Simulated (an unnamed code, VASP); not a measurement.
Given: the input of a run of the unnamed code on MoS2.

input.yaml

```yaml
crystal:
  lattice:
    - [3.2107021507, 0.0, 0.0]
    - [-1.6053510754, 2.7805496265, 0.0]
    - [0.0, 0.0, 12.4861764927]
  atoms:
    - { symbol: Mo, position: [0.6666666667, 0.3333333333, 0.75] }
    - { symbol: Mo, position: [0.3333333333, 0.6666666667, 0.25] }
    - { symbol: S, position: [0.6666666667, 0.3333333333, 0.377] }
    - { symbol: S, position: [0.3333333333, 0.6666666667, 0.877] }
    - { symbol: S, position: [0.6666666667, 0.3333333333, 0.123] }
    - { symbol: S, position: [0.3333333333, 0.6666666667, 0.623] }
hamiltonian:
  xc: pbe
  pseudopotentials: { kind: paw }
  dispersion: d4
kpoints:
  mp_grid: { grid: [10, 10, 3] }
scf:
  occupations: { method: fermi_dirac, width: 0.05 }
output:
  forces: true
  stress: true
  eigenvalues: true
```

Potentials or basis: unnamed-code PAW.

Run with:

```sh
$ dft run input.yaml --threads 2 --pin off --max-ram 5120MiB --backend cpu --events-out ev --progress --plain --runs-dir out
```

Q: Translate it to VASP 6.6.1. Potentials there: VASP PAW PBE potentials, release 64 (Mo_sv, S).

A: As run (the cutoff follows the program's own potentials):

File INCAR:

```
PREC = Accurate
ENCUT = 520
EDIFF = 1E-6
ISMEAR = -1
SIGMA = 0.05
LREAL = False
LASPH = True
NELM = 100
ALGO = Normal
ISIF = 2
LWAVE = False
LCHARG = False
GGA = PE
IVDW = 13
NBANDS = 35
```

The input KPOINTS:

```
Automatic mesh
0
Gamma
  10 10 3
```

Contents of POSCAR:

```
MoS2
1.0
    3.2107021507      0.0000000000      0.0000000000
   -1.6053510754      2.7805496265      0.0000000000
    0.0000000000      0.0000000000     12.4861764927
Mo S
2 4
Direct
    0.6666666667      0.3333333333      0.7500000000
    0.3333333333      0.6666666667      0.2500000000
    0.6666666667      0.3333333333      0.3770000000
    0.3333333333      0.6666666667      0.8770000000
    0.6666666667      0.3333333333      0.1230000000
    0.3333333333      0.6666666667      0.6230000000
```

Potentials or basis: VASP PAW PBE potentials, release 64 (Mo_sv, S).

Run with:

```sh
$ cat potpaw_PBE.64/Mo_sv/POTCAR potpaw_PBE.64/S/POTCAR > POTCAR
$ mpirun -np 1 vasp_std > vasp.out
```

Both were run:

|  | VASP | unnamed code | unnamed code less VASP |
| --- | --- | --- | --- |
| gap on the k mesh at the Fermi level (eV) | 0.97 | 0.96 | -0.014 |
| least direct gap on the mesh (eV) | 1.78 | 1.77 | -0.003 |
| pressure (GPa) | -6.9 | -6.8 | +0.12 |
| traceless stress, the component that is largest in VASP (GPa) | -0.25 | -0.22 | +0.031 |
| rms of the force components (eV/Å) | 0.321 | 0.313 | -0.0081 |

Atom by atom the forces differ by 0.008 eV/Å (rms over components).

Noted on the unnamed code's run: odd divisions of the mesh miss points on the zone boundary, where band edges often lie, so the gap on the mesh can be too wide.

Run times:

- unnamed code: 2.9 s of wall time on 2 threads of an Arm Neoverse V1, started by `dft run input.yaml --threads 2 --pin off --max-ram 5120MiB --backend cpu --events-out ev --progress --plain --runs-dir out`.

Each run was timed once on a shared host, so it is rough. A run may also have computed things that aren't shown. The unnamed code was a development build. These times show the scale of the cost.
